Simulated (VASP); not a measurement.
# In2SiS (P-6m2) in VASP: notebook

The runs below take In2SiS through single point, with PBE.

Everything below comes from runs of VASP 6.6.1. Logs are shortened: lines on timing, memory, paths and dates and some standing lists are left out, and cuts for length are marked.

### Step 1. The cell of the first run

Symmetry: P-6m2, No. 187, hexagonal system. Conventional cell: a = 4.431 Å, b = 4.431 Å, c = 6.485 Å, α = 90.00°, β = 90.00°, γ = 120.00°. Within 3.4 Å of In (site symmetry -6m2) lie 3 In at 2.56 Å. Within 3.4 Å of In (site symmetry -6m2) lie 3 In at 2.56 Å and 2 Si at 3.24 Å. Si (site symmetry -6m2) has 3 S at 2.56 Å and 2 In at 3.24 Å within 3.4 Å. S (site symmetry -6m2) has 3 Si at 2.56 Å within 3.4 Å.

The cell was generated, and may not be a known phase.

### Step 2. Single point, PBE

Input file INCAR:

```
SYSTEM = In2SiS
PREC = Accurate
ENCUT = 520
EDIFF = 1E-6
ISMEAR = 0
SIGMA = 0.1
LREAL = .FALSE.
LASPH = .TRUE.
NELM = 80
ALGO = Normal
ISIF = 2
LWAVE = .FALSE.
LCHARG = .TRUE.
GGA = PE
LELF = .TRUE.
LVHAR = .TRUE.
NBANDS = 26
```

Input file KPOINTS:

```
Automatic mesh
0
G
  6 6 4
  0 0 0
```

Input file POSCAR:

```
In2SiS
1.0
    4.4313528700      0.0000000000      0.0000000000
   -2.2156764400      3.8376641600      0.0000000000
    0.0000000000      0.0000000000      6.4850127300
In Si S
2 1 1
Direct
    0.3333333300      0.6666666700      0.0000000000
    0.0000000000      0.0000000000      0.0000000000
    0.0000000000      0.0000000000      0.5000000000
    0.6666666700      0.3333333300      0.5000000000
```

Potentials or basis: VASP PAW PBE potentials, release 64 (In_d, Si, S).

On the command line:

```console
cat potpaw_PBE.64/In_d/POTCAR potpaw_PBE.64/Si/POTCAR potpaw_PBE.64/S/POTCAR > POTCAR
mpirun -np 1 vasp_std > vasp.out
```

OUTCAR:

```text
SYSTEM = In2SiS
   PREC = Accurate
   ENCUT = 520
   EDIFF = 1E-6
   ISMEAR = 0
   LREAL = .FALSE.
   LASPH = .TRUE.
   NELM = 80
   ISIF = 2
   GGA = PE

 ion  position               nearest neighbor table
   1  0.333  0.667  0.000-   2 2.56   2 2.56   2 2.56
   2  0.000  0.000  0.000-   1 2.56   1 2.56   1 2.56   3 3.24   3 3.24
   3  0.000  0.000  0.500-   4 2.56   4 2.56   4 2.56   2 3.24   2 3.24
   4  0.667  0.333  0.500-   3 2.56   3 2.56   3 2.56

  LATTYP: Found a hexagonal cell.
 ALAT       =     4.4313528700
 C/A-ratio  =     1.4634385751

  Lattice vectors:

 A1 = (   4.4313528700,   0.0000000000,   0.0000000000)
 A2 = (  -2.2156764400,   3.8376641600,   0.0000000000)
 A3 = (   0.0000000000,   0.0000000000,   6.4850127300)

Analysis of symmetry for initial positions (statically):
=====================================================================
 Subroutine PRICEL returns:
 Original cell was already a primitive cell.

 Routine SETGRP: Setting up the symmetry group for a
 hexagonal supercell.

 Subroutine GETGRP returns: Found 12 space group operations
 (whereof 12 operations were pure point group operations)
 out of a pool of 24 trial point group operations.

The static configuration has the point symmetry D_3h.

Analysis of symmetry for dynamics (positions and initial velocities):
=====================================================================
 Subroutine PRICEL returns:
 Original cell was already a primitive cell.

 Routine SETGRP: Setting up the symmetry group for a
 hexagonal supercell.

 Subroutine GETGRP returns: Found 12 space group operations
 (whereof 12 operations were pure point group operations)
 out of a pool of 24 trial point group operations.

The dynamic configuration has the point symmetry D_3h.

 Subroutine INISYM returns: Found 12 space group operations
 (whereof 12 operations are pure point group operations),
 and found     1 'primitive' translations

----------------------------------------------------------------------------------------

                                     Primitive cell

  volume of cell :     110.2844

  direct lattice vectors                    reciprocal lattice vectors
     4.431352870  0.000000000  0.000000000     0.225664719  0.130287586  0.000000000
    -2.215676440  3.837664160  0.000000000     0.000000000  0.260575172  0.000000000
[... 84 lines left out ...]
   NELM   =     80;   NELMIN=  2; NELMDL= -5     # of ELM steps
   EDIFF  = 0.1E-05   stopping-criterion for ELM
   LREAL  =      F    real-space projection
   EDIFFG = 0.1E-04   stopping-criterion for IOM
   NSW    =      0    number of steps for IOM
   IBRION =     -1    ionic relax: 0-MD 1-quasi-New 2-CG
   NFREE  =      0    steps in history (QN), initial steepest desc. (CG)
   ISIF   =      2    stress and relaxation
   ISYM   =      2    0-nonsym 1-usesym 2-fastsym
   POTIM  = 0.5000    time-step for ionic-motion
   TEBEG  =    0.0;   TEEND  =   0.0 temperature during run
   PSTRESS=    0.0 pullay stress
   NELECT =      36.0000    total number of electrons
   NUPDOWN=      -1.0000    fix difference up-down
   EMIN   =  10.00;   EMAX   =-10.00  energy-range for DOS
   EFERMI =   0.00;   METHOD = LEGACY
   ISMEAR =     0;   SIGMA  =   0.10  broadening in eV -4-tet -1-fermi 0-gaus
   EFERMI_NEDOS =   21; number of points for ismear=-14 and -15
   IALGO  =     38    algorithm
   IMIX   =      4    mixing-type and parameters
     AMIX     =   0.40;   BMIX     =  1.00
     AMIX_MAG =   1.60;   BMIX_MAG =  1.00
  volume/ion in A,a.u.               =      27.57       186.06
  Fermi-wavevector in a.u.,A,eV,Ry     =   1.127209  2.130115 17.287551  1.270599
  Thomas-Fermi vector in A             =   2.263894
   LORBIT       =      0    0 simple, 1 ext, 2 COOP (PROOUT), +10 PAW based schemes
   GGA     = PE    functional components
   LHFCALC =     F    Hartree Fock is set to
   AEXX    =    0.0000 exact exchange contribution
   IVDW    =     0    specifies the selected vdW correction
   LEPSILON=     F    determine dielectric tensor
   LRPA    =     F    only Hartree local field effects (RPA)
 non-spin polarized calculation
 Gauss-broadening in eV      SIGMA  =   0.10
  energy-cutoff  :      520.00
  volume of cell :      110.28
 maximum number of plane-waves:      2992
 NGX is ok and might be reduce to    36

 number of electron      35.9999998 magnetization

 Free energy of the ion-electron system (eV)
  ---------------------------------------------------
  ext. energy  EPLUGINS =         0.00000000
  ---------------------------------------------------
  free energy    TOTEN  =       -12.24378453 eV

  energy without entropy =      -12.22654653  energy(sigma->0) =      -12.23516553

 E-fermi :   4.5504     XC(G=0):  -9.0172

 val. band max:        4.5289231450   @ k =   0.5000   0.0000   0.0000
 cond. band min:       4.6516220295   @ k =   0.1667   0.0000   0.5000
 fundamental gap:      0.1226988845
 Fermi energy:         4.5503793558

 k-point     1 :       0.0000    0.0000    0.0000
  band No.  band energies     occupation
      1     -10.5510      2.00000
      2     -10.3488      2.00000
      3     -10.3488      2.00000
      4     -10.2787      2.00000
      5     -10.2787      2.00000
      6      -9.8356      2.00000
[... 598 lines left out ...]
     25      10.5835      0.00000
     26      11.5578      0.00000

------------------------ aborting loop because EDIFF is reached ----------------------------------------

  FORCE on cell =-STRESS in cart. coord.  units (eV):
  Direction    XX          YY          ZZ          XY          YZ          ZX
  --------------------------------------------------------------------------------------
  -------------------------------------------------------------------------------------
  Total        6.1405285      6.1405286     -3.3721481     -0.0000000      0.0000000     -0.0000000
  in kB       89.2076715     89.2076715    -48.9895098     -0.0000001      0.0000000     -0.0000000
  external PRESSURE =      43.1419444 kB  Pullay stress =       0.0000000 kB

 VOLUME and BASIS-vectors are now :
 -----------------------------------------------------------------------------
  energy-cutoff  :      520.00
  volume of cell :      110.28
      direct lattice vectors                 reciprocal lattice vectors
     4.431352870  0.000000000  0.000000000     0.225664719  0.130287586  0.000000000
    -2.215676440  3.837664160  0.000000000     0.000000000  0.260575172  0.000000000
     0.000000000  0.000000000  6.485012730     0.000000000  0.000000000  0.154201702

 POSITION                                       TOTAL-FORCE (eV/Angst)
 -----------------------------------------------------------------------------------
     -0.00000      2.55844      0.00000         0.000000      0.000000      0.000000
      0.00000      0.00000      0.00000         0.000000      0.000000      0.000000
      0.00000      0.00000      3.24251        -0.000000      0.000000      0.000000
      2.21568      1.27922      3.24251         0.000000      0.000000      0.000000
 -----------------------------------------------------------------------------------
    total drift:                               -0.000005      0.000003      0.000000

  FREE ENERGIE OF THE ION-ELECTRON SYSTEM (eV)
  ---------------------------------------------------
  free  energy   TOTEN  =       -12.2437845342 eV

  energy  without entropy=      -12.2265465339  energy(sigma->0) =      -12.23516553
```

stdout:

```text
POSCAR found type information on POSCAR InSiS
 POSCAR found :  3 types and       4 ions
 scaLAPACK will be used
 LDA part: xc-table for (Slater+PW92), standard interpolation
 POSCAR, INCAR and KPOINTS ok, starting setup
 FFT: planning ... GRIDC
 FFT: planning ... GRID_SOFT
 FFT: planning ... GRID
 WAVECAR not read
 entering main loop
```

It took 32 s on 1 thread of Intel Xeon 6975P-C (Granite Rapids), shared host; peak memory 0.26 GiB.

Results:

* Free energy: -12.2438 eV
* Pressure: 4.3 GPa
* Band gap on the k mesh: zero (bands 18 and 19 overlap by 1.93 eV)

Stress tensor (GPa, compression positive):
```
 8.92  0.00  0.00
 0.00  8.92  0.00
 0.00  0.00 -4.90
```

Caveat: the stress differs along the axes, from -5 to 9 GPa; spin-orbit coupling is left out, which moves the levels of the heavy elements.

### Step 3. Single point, PBE

This run uses another cell than the first one, of 27.42 Å³/atom.

Input file INCAR:

```
PREC = Accurate
ENCUT = 520
EDIFF = 1E-7
ISMEAR = 0
SIGMA = 0.1
LREAL = False
LASPH = True
NELM = 60
ALGO = Normal
ISIF = 2
LWAVE = False
LCHARG = False
GGA = PE
NBANDS = 26
```

Input file KPOINTS:

```
Automatic mesh
0
Gamma
  6 6 4
```

Input file POSCAR:

```
In2SiS
1.0
    4.7344347537      0.0000000031      0.0000000000
   -2.3672173795      4.1001407677      0.0000000000
    0.0000000000      0.0000000000      5.6501972420
In Si S
2 1 1
Direct
    0.3333333333      0.6666666667      0.0000000000
    0.0000000000      0.0000000000      0.0000000000
    0.0000000000      0.0000000000      0.5000000000
    0.6666666667      0.3333333333      0.5000000000
```

Potentials or basis: VASP PAW PBE potentials, release 64 (In_d, Si, S).

On the command line:

```console
cat potpaw_PBE.64/In_d/POTCAR potpaw_PBE.64/Si/POTCAR potpaw_PBE.64/S/POTCAR > POTCAR
mpirun -np 1 vasp_std > vasp.out
```

Run time: 31 s. Hardware: 1 thread of Intel Xeon 6975P-C (Granite Rapids), shared host; peak memory 0.25 GiB.

The run converged. Its results:

- Free energy: -12.8221 eV
- Pressure: -0.2 GPa
- Band gap on the k mesh: zero (bands 18 and 19 overlap by 1.43 eV)

Levels at points of the mesh, in eV from the Fermi level:
| k point | band 15 | band 16 | band 17 | band 18 | band 19 | band 20 | band 21 | band 22 |
| --- | --- | --- | --- | --- | --- | --- | --- | --- |
| (0.00, 0.00, 0.00) | -2.95 | -2.95 | 0.15 | 0.17 | 0.17 | 1.28 | 2.92 | 2.92 |
| (0.50, 0.00, 0.00) | -3.66 | -2.48 | -1.56 | -1.00 | 0.10 | 2.16 | 2.31 | 2.97 |
| (0.00, 0.00, 0.50) | -2.89 | -1.42 | 0.12 | 0.98 | 0.98 | 1.16 | 1.38 | 1.38 |
| (0.50, 0.00, 0.50) | -3.43 | -1.99 | -1.45 | -0.54 | 1.42 | 1.77 | 3.61 | 3.69 |

Caveat: spin-orbit coupling is left out, which moves the levels of the heavy elements.

The gap in the log of VASP goes by the Fermi energy; the results here count the filled bands.